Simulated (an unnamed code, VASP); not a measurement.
Two plane-wave programs on HgTe

```
Hg Te
1.0
     0.00000    3.07268    3.07268
     3.07268    0.00000    3.07268
     3.07268    3.07268    0.00000
Hg Te
1 1
Direct
  0.00000 0.00000 0.00000
  0.50000 0.50000 0.50000
```

Alike in both runs: functional PBE; k mesh 12 × 12 × 12; occupations fermi-dirac, width 0.08 eV; no spin polarisation.

The unnamed code relaxed the structure, and its values are those at the end. VASP's run is a single point on that final structure, the one shown.

```csv
,VASP,unnamed code
version,VASP 6.6.1,unnamed code
potentials or method,"VASP PAW PBE potentials, release 64 (Hg, Te)","PAW with the unnamed code's default frozen-core files, scalar-relativistic"
plane-wave cutoff (eV),520,420
valence electrons in the cell,18,36
```

The unnamed code gave:

* pressure (GPa): 0.0

Q: What did VASP give for the same quantities?

A: Pressure (GPa): 0.1.

VASP's potentials hold 18 valence electrons a cell and the unnamed code's 36, so a difference there can come from the potentials and not from the codes.

Neither program's run includes spin-orbit coupling.
